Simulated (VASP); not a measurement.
# BN in VASP: notebook

The runs below take BN through vibrations by perturbation theory, with PBEsol.

Everything below comes from runs of VASP 6.6.1. Logs are shortened: lines on timing, memory, paths and dates and some standing lists are left out, and cuts for length are marked.

### 1 The cell of the first run

The typed cell holds 2 atoms: a = 2.496 Å, b = 2.496 Å, c = 3.377 Å, α = 90.00°, β = 111.69°, γ = 120.00°.

### 2 Vibrations by perturbation theory, PBEsol

Input file INCAR:

```
SYSTEM = BN
PREC = Accurate
ENCUT = 520
EDIFF = 1E-8
ISMEAR = 0
SIGMA = 0.01
LREAL = .FALSE.
LASPH = .TRUE.
NELM = 100
ALGO = Normal
ISIF = 2
LWAVE = .FALSE.
LCHARG = .FALSE.
GGA = PS
NBANDS = 11
IBRION = 8
NSW = 1
LEPSILON = .TRUE.
```

Input file KPOINTS:

```
Automatic mesh
0
G
  12 12 12
  0 0 0
```

Input file POSCAR:

```
BN
1.0
    2.4860254956      0.0016140222     -0.2238544324
   -1.2343336162      2.1579528845      0.2238214662
   -0.9720688799     -0.8790640271      3.1119239548
B N
1 1
Direct
    0.9914980513      0.9916536232     -0.0054623255
    0.6566509487      0.3242303768      0.9922673255
```

Potentials or basis: VASP PAW PBE potentials, release 64 (B, N).

Command:

```
cat potpaw_PBE.64/B/POTCAR potpaw_PBE.64/N/POTCAR > POTCAR
mpirun -np 1 vasp_std > vasp.out
```

OUTCAR:

```text
SYSTEM = BN
   PREC = Accurate
   ENCUT = 520
   EDIFF = 1E-8
   ISMEAR = 0
   LREAL = .FALSE.
   LASPH = .TRUE.
   NELM = 100
   ISIF = 2
   GGA = PS
   IBRION = 8
   NSW = 1
   LEPSILON = .TRUE.

 ion  position               nearest neighbor table
   1  0.991  0.992  0.995-   2 1.44   2 1.44   2 1.44
   2  0.657  0.324  0.992-   1 1.44   1 1.44   1 1.44

  LATTYP: Found a base centered monoclinic cell.
 ALAT       =     4.3233416381
 B/A-ratio  =     0.5773518513
 C/A-ratio  =     0.7810676469
 COS(beta)  =    -0.4268481383

  Lattice vectors:

 A1 = (  -1.2343336162,   2.1579528845,   0.2238214662)
 A2 = (  -2.4860254956,  -0.0016140222,   0.2238544324)
 A3 = (   1.5139566157,  -0.8774500049,   2.8880695224)

Analysis of symmetry for initial positions (statically):
=====================================================================
 Subroutine PRICEL returns:
 Original cell was already a primitive cell.

 Routine SETGRP: Setting up the symmetry group for a
 base centered monoclinic supercell.

 Subroutine GETGRP returns: Found  2 space group operations
 (whereof  1 operations were pure point group operations)
 out of a pool of  4 trial point group operations.

The static configuration has the point symmetry C_1 .
 The point group associated with its full space group is C_1h.

Analysis of symmetry for dynamics (positions and initial velocities):
=====================================================================
 Subroutine PRICEL returns:
 Original cell was already a primitive cell.

 Routine SETGRP: Setting up the symmetry group for a
 base centered monoclinic supercell.

 Subroutine GETGRP returns: Found  2 space group operations
 (whereof  1 operations were pure point group operations)
 out of a pool of  4 trial point group operations.

The dynamic configuration has the point symmetry C_1 .
 The point group associated with its full space group is C_1h.

 Subroutine INISYM returns: Found  2 space group operations
 (whereof  1 operations are pure point group operations),
 and found     1 'primitive' translations

----------------------------------------------------------------------------------------

                                     Primitive cell

  volume of cell :      16.4771

  direct lattice vectors                    reciprocal lattice vectors
     2.486025496  0.001614022 -0.223854432     0.419498903  0.219915853  0.193160872
    -1.234333616  2.157952884  0.223821466     0.011637928  0.456312452  0.132535606
    -0.972068880 -0.879064027  3.111923955     0.029339364 -0.017000217  0.325707060

  length of vectors
     2.496084169  2.496084169  3.376646587     0.511520707  0.475312720  0.327467395

  position of ions in fractional coordinates (direct lattice)
     0.991498051  0.991653623  0.994537675
     0.656650949  0.324230377  0.992267326

  ion indices of the primitive-cell ions
   primitive index   ion index
                 1           1
                 2           2

----------------------------------------------------------------------------------------

 KPOINTS: Automatic mesh

Automatic generation of k-mesh.
 Grid dimensions read from file:
 generate k-points for:   12   12   12

[... 499 lines left out ...]

--------------------------------------- Ionic step        3  -------------------------------------------

------------------------ aborting loop because EDIFF is reached ----------------------------------------

 PIEZOELECTRIC TENSOR FIELD DIRECTION 3  (e Angst)
 -----------------------------------------------------------------------------
     0.01154  0.11261 -0.01756           (  0.00001  0.00031 -0.00009)
     0.11261  0.14184  0.01074           (  0.00031  0.00036  0.00005)
    -0.01756  0.01074 -0.21342           ( -0.00009  0.00005 -0.00101)

 PIEZOELECTRIC TENSOR FIELD DIRECTION 3  (C/m^2)
 -----------------------------------------------------------------------------
     0.01122  0.10950 -0.01708
     0.10950  0.13792  0.01044
    -0.01708  0.01044 -0.20753

--------------------------------------- Ionic step        4  -------------------------------------------

------------------------ aborting loop because EDIFF is reached ----------------------------------------

--------------------------------------- Ionic step        5  -------------------------------------------

------------------------ aborting loop because EDIFF is reached ----------------------------------------

[... ionic steps 6 to 6 ...]

--------------------------------------- Ionic step        7  -------------------------------------------

------------------------ aborting loop because EDIFF is reached ----------------------------------------

--------------------------------------- Ionic step        8  -------------------------------------------

 Free energy of the ion-electron system (eV)
  ---------------------------------------------------
  ---------------------------------------------------
  free energy    TOTEN  =        -0.23585482 eV

  energy without entropy =       -0.23585482

------------------------ aborting loop because EDIFF is reached ----------------------------------------

 INTERNAL STRAIN TENSOR  FOR ION    2  DIRECTION 2   (eV/Angst):
 -----------------------------------------------------------------------------
   -13.52814  0.05076  1.21004
     0.04412 13.61427  0.79176
     1.23023  0.82043 -0.13193

 MACROSCOPIC STATIC DIELECTRIC TENSOR (including local field effects in DFT)
 ------------------------------------------------------
           5.126656     0.009467    -0.181562
           0.009467     5.137509     0.105203
          -0.181620     0.105237     3.126690
 ------------------------------------------------------

 PIEZOELECTRIC TENSOR (including local field effects)  for field in x, y, z        (e  Angst)
          XX          YY          ZZ          XY          YZ          ZX
  --------------------------------------------------------------------------------
  x    -0.00168     0.01026    -0.01390    -1.23450     0.11282    -0.02959
  y    -1.23666     1.23169     0.00805     0.00654     0.09964     0.11282
  z     0.01204     0.14135    -0.21342     0.11289     0.01031    -0.01781

 PIEZOELECTRIC TENSOR (including local field effects)  for field in x, y, z        (C/m^2)
          XX          YY          ZZ          XY          YZ          ZX
  --------------------------------------------------------------------------------
  x    -0.00163     0.00998    -0.01352    -1.20039     0.10970    -0.02877
  y    -1.20249     1.19765     0.00783     0.00636     0.09688     0.10970
  z     0.01170     0.13744    -0.20753     0.10978     0.01003    -0.01732

 BORN EFFECTIVE CHARGES (including local field effects) (in |e|, cummulative output)
 ---------------------------------------------------------------------------------
 ion    1
    1     2.67412     0.00850    -0.16263
    2     0.00850     2.68386     0.09423
    3    -0.16256     0.09419     0.88361
 ion    2
    1    -2.67412    -0.00850     0.16263
    2    -0.00850    -2.68386    -0.09423
    3     0.16256    -0.09419    -0.88361

 INTERNAL STRAIN TENSOR FOR ION    2 for displacements in x,y,z  (eV/Angst):
          X           Y           Z          XY          YZ          ZX
  --------------------------------------------------------------------------------
  x    -0.15560     0.00145     0.18799   -13.56825     1.22803    -0.59641
  y   -13.52799    13.61412    -0.13193     0.04412     0.82607     1.21314
  z   322.63084  -536.76140 -1501.86256  -750.08503  -207.64156  -152.79586

 SECOND DERIVATIVES (NOT SYMMETRIZED)
 ------------------------------------
               1X          1Y          1Z          2X          2Y          2Z
  1X   -42.477250   -0.136264    2.756960   42.477250    0.136264   -2.756960
  1Y    -0.137426  -42.632793   -1.599046    0.137426   42.632793    1.599046
  1Z   -73.363124   42.520398 -114.973716   73.363124  -42.520398  114.973716
  2X    42.484618    0.136993   -2.757625  -42.484618   -0.136993    2.757625
  2Y     0.147808   42.635401    1.600294   -0.147808  -42.635401   -1.600294
  2Z   705.769457 -409.064267  171.509410 -705.769457  409.064267 -171.509410

 Eigenvectors and eigenvalues of the dynamical matrix
 ----------------------------------------------------

   1 f  =  117.755871 THz   739.881958 2PiTHz 3927.913056 cm-1   486.998932 meV
             X         Y         Z           dx          dy          dz
      0.274099  1.267280  3.094928    -0.425541    0.246641   -0.251375
      0.267690 -0.171533  3.013436     0.373937   -0.216724    0.712808
[... 21 lines left out ...]
   6 f/i=   92.311078 THz   580.007611 2PiTHz 3079.166130 cm-1   381.767772 meV
             X         Y         Z           dx          dy          dz
      0.274099  1.267280  3.094928     0.464983   -0.269504    0.098003
      0.267690 -0.171533  3.013436    -0.408586    0.236828    0.691754

--------------------------------------------------------------------------------------------------------

 MACROSCOPIC STATIC DIELECTRIC TENSOR IONIC CONTRIBUTION
 ------------------------------------------------------
           0.624499     0.715317    -0.073006
           0.715317     1.444051     0.042288
          -0.073006     0.042288     0.093524
 ------------------------------------------------------

 ELASTIC MODULI CONTR FROM IONIC RELAXATION (kBar)
 Direction    XX          YY          ZZ          XY          YZ          ZX
 --------------------------------------------------------------------------------
 XX      -43566.3423 -17121.3521 128016.2516  22353.1012  20371.7444 -14863.3031
 YY      -17121.3521 -48381.3123  20156.5320 -26556.9839   5086.3420 -22229.6477
 ZZ      128016.2516  20156.5320-402950.7522 -94139.1102 -62544.7025  31632.7046
 XY       22353.1012 -26556.9839 -94139.1102 -43119.6403 -13260.1005  -6382.3778
 YZ       20371.7444   5086.3420 -62544.7025 -13260.1005  -9796.1675   5780.8882
 ZX      -14863.3031 -22229.6477  31632.7046  -6382.3778   5780.8882 -11525.3370
 --------------------------------------------------------------------------------

 PIEZOELECTRIC TENSOR IONIC CONTR  for field in x, y, z        (C/m^2)
          XX          YY          ZZ          XY          YZ          ZX
  --------------------------------------------------------------------------------
  x     1.29239     2.22702    -1.07018     1.65471    -0.31319     1.17057
  y     0.07819    -2.11810     0.62036    -0.46955     0.08964    -0.73239
  z    -1.83098    -1.20442     5.06158     0.54681     0.82591    -0.81427
```

Wall time 10 min (1 thread of Intel Xeon 6975P-C (Granite Rapids), shared host); peak memory 0.48 GiB.

Results:

| Quantity | Value |
| --- | --- |
| Electronic dielectric tensor (diagonal) | 5.13, 5.14, 3.13 |
| Born charges (mean of the diagonal) | B +2.08; N -2.08 e |

Electronic dielectric tensor:
```
 5.13  0.01 -0.18
 0.01  5.14  0.11
-0.18  0.11  3.13
```

Born effective charge tensors (e):
atom 1, B
```
 2.67  0.01 -0.16
 0.01  2.68  0.09
-0.16  0.09  0.88
```
atom 2, N
```
-2.67 -0.01  0.16
-0.01 -2.68 -0.09
 0.16 -0.09 -0.88
```

Caveat: the cell stands under pressure or tension, which shifts response properties; some modes are imaginary; the PAW data sets were made with another functional, which shifts forces and pressure a little.

### 3 Vibrations by perturbation theory, PBEsol

This run uses another cell than the first one, of 7.98 Å³/atom.

Input file INCAR:

```
SYSTEM = BN
ALGO = Normal ; EDIFF = 1E-8
ENCUT = 600 ; GGA = PS
GGA_COMPAT = .False. ; IBRION = 8
ISIF = 2 ; ISMEAR = 0
LASPH = .True. ; LCHARG = .False.
LEPSILON = .True. ; LREAL = .False.
LWAVE = .False. ; NBANDS = 11
NELM = 120 ; NSW = 1
PREC = Accurate ; SIGMA = 0.01
```

Input file KPOINTS:

```
k-points
0
Gamma
  12 12 12
  0 0 0
```

Input file POSCAR:

```
BN
1.0
    2.4824483733      0.0016144349     -0.2236390444
   -1.2325551688      2.1548491852      0.2236061255
   -0.9782961022     -0.8733831515      3.0238524590
B N
1 1
Direct
    0.9918251667      0.9918174038     -0.0049714295
    0.6563238333      0.3240665962      0.9917764295
```

Potentials or basis: VASP PAW PBE potentials, release 64 (B, N).

Command:

```
cat potpaw_PBE.64/B/POTCAR potpaw_PBE.64/N/POTCAR > POTCAR
mpirun -np 1 vasp_std > vasp.out
```

OUTCAR:

```text
SYSTEM = BN
   EDIFF = 1E-8
   ENCUT = 600
   GGA = PS
   IBRION = 8
   ISIF = 2
   ISMEAR = 0
   LASPH = .True.
   LEPSILON = .True.
   LREAL = .False.
   NELM = 120
   NSW = 1
   PREC = Accurate

 ion  position               nearest neighbor table
   1  0.992  0.992  0.995-   2 1.44   2 1.44   2 1.44
   2  0.656  0.324  0.992-   1 1.44   1 1.44   1 1.44

  LATTYP: Found a trigonal (rhomboedric) cell.
 ALAT       =     3.2959892424
 COS(alpha) =     0.7140634885

  Lattice vectors:

 A1 = (   0.2715971023,   1.2830804686,   3.0238195401)
 A2 = (  -0.9782961022,  -0.8733831515,   3.0238524590)
 A3 = (   1.5041522711,  -0.8717687166,   2.8002134146)

Analysis of symmetry for initial positions (statically):
[... 638 lines left out ...]
  x    -0.16345     0.01015     0.21364   -13.90282     1.24793    -0.58332
  y   -13.87431    13.96320    -0.12386     0.04893     0.96162     1.24793
  z    -1.01357     0.41576     1.26731     1.24793    -0.14632     0.26283

 SECOND DERIVATIVES (NOT SYMMETRIZED)
 ------------------------------------
               1X          1Y          1Z          2X          2Y          2Z
  1X   -42.996633   -0.148289    2.839690   42.996633    0.148289   -2.839690
  1Y    -0.148289  -43.166630   -1.645413    0.148289   43.166630    1.645413
  1Z     2.839690   -1.645413  -11.742258   -2.839690    1.645413   11.742258
  2X    42.987318    0.148412   -2.842035  -42.987318   -0.148412    2.842035
  2Y     0.148412   43.157456    1.646771   -0.148412  -43.157456   -1.646771
  2Z    -2.842035    1.646771   11.707142    2.842035   -1.646771  -11.707142

 Eigenvectors and eigenvalues of the dynamical matrix
 ----------------------------------------------------

   1 f  =   41.625083 THz   261.538112 2PiTHz 1388.463325 cm-1   172.147435 meV
             X         Y         Z           dx          dy          dz
      0.266253  1.269777  3.008785    -0.376754   -0.649917    0.000015
      0.259609 -0.166827  2.924669     0.331028    0.571039   -0.000013
[... 21 lines left out ...]
   6 f/i=    0.016463 THz     0.103441 2PiTHz    0.549150 cm-1     0.068086 meV
             X         Y         Z           dx          dy          dz
      0.266253  1.269777  3.008785     0.059121   -0.034257    0.655960
      0.259609 -0.166827  2.924669     0.067385   -0.039045    0.747651

--------------------------------------------------------------------------------------------------------

 MACROSCOPIC STATIC DIELECTRIC TENSOR IONIC CONTRIBUTION
 ------------------------------------------------------
           1.879397     0.004710    -0.090191
           0.004710     1.884796     0.052260
          -0.090191     0.052260     0.886690
 ------------------------------------------------------

 ELASTIC MODULI CONTR FROM IONIC RELAXATION (kBar)
 Direction    XX          YY          ZZ          XY          YZ          ZX
 --------------------------------------------------------------------------------
 XX        -444.0926    444.6241      1.2515     -0.6537     30.1959     40.3219
 YY         444.6241   -447.7290      4.9454     -2.5175    -30.4274    -39.9402
 ZZ           1.2515      4.9454    -14.9809      3.2213      0.7879     -1.3419
 XY          -0.6537     -2.5175      3.2213   -446.6225     40.0769    -18.6710
 YZ          30.1959    -30.4274      0.7879     40.0769     -5.7316     -0.9569
 ZX          40.3219    -39.9402     -1.3419    -18.6710     -0.9569     -4.5709
 --------------------------------------------------------------------------------

 PIEZOELECTRIC TENSOR IONIC CONTR  for field in x, y, z        (C/m^2)
          XX          YY          ZZ          XY          YZ          ZX
  --------------------------------------------------------------------------------
  x     0.01032    -0.00033    -0.01567     0.86050    -0.07710     0.03429
  y     0.85859    -0.86439     0.00908    -0.00318    -0.05887    -0.07710
  z     0.06588    -0.02242    -0.10637    -0.07710     0.01073    -0.01895
```

OSZICAR:

```text
N       E                     dE             d eps       ncg     rms          rms(c)
DAV:   1     0.164814494437E+02    0.16481E+02   -0.51524E+03  4166   0.781E+02
DAV:   2    -0.190677977058E+02   -0.35549E+02   -0.34315E+02  4925   0.186E+02
DAV:   3    -0.199207281752E+02   -0.85293E+00   -0.85144E+00  5085   0.259E+01
[... 135 lines left out ...]
RMM:   8    -0.235691409119E+00   -0.34338E-06   -0.27365E-07 36441   0.144E-04    0.424E-05
RMM:   9    -0.235691154263E+00    0.25486E-06   -0.18523E-07 41364   0.560E-05    0.701E-06
RMM:  10    -0.235691204068E+00   -0.49806E-07   -0.14232E-07 47103   0.329E-05    0.121E-06
RMM:  11    -0.235691188343E+00    0.15725E-07   -0.12762E-07 45470   0.292E-05    0.601E-07
RMM:  12    -0.235691191409E+00   -0.30654E-08   -0.12628E-07 43926   0.287E-05    0.778E-08
 Linear response finished
```

It took 19 min on 1 thread of Oxide Virtual Turin-like, shared host; peak memory 0.46 GiB.

Results:

```
Electronic dielectric tensor (diagonal)                 : 5.23, 5.24, 3.30
Born charges (mean of the diagonal)                     : B +2.10; N -2.10 e
Highest phonon frequency at Γ, LO-TO splitting left out : 1388 cm⁻¹
```

Phonon frequencies in cm⁻¹ (negative: imaginary):
```
              q point           frequencies
(0.000, 0.000, 0.000)  -1 0 0 712 1388 1388
```

Electronic dielectric tensor:
```
 5.23  0.01 -0.18
 0.01  5.24  0.10
-0.18  0.10  3.30
```

Born effective charge tensors (e):
atom 1, B
```
 2.67  0.01 -0.16
 0.01  2.68  0.09
-0.16  0.09  0.96
```
atom 2, N
```
-2.67 -0.01  0.16
-0.01 -2.68 -0.09
 0.16 -0.09 -0.96
```

Caveat: the cell stands under pressure or tension, which shifts response properties; the PAW data sets were made with another functional, which shifts forces and pressure a little.
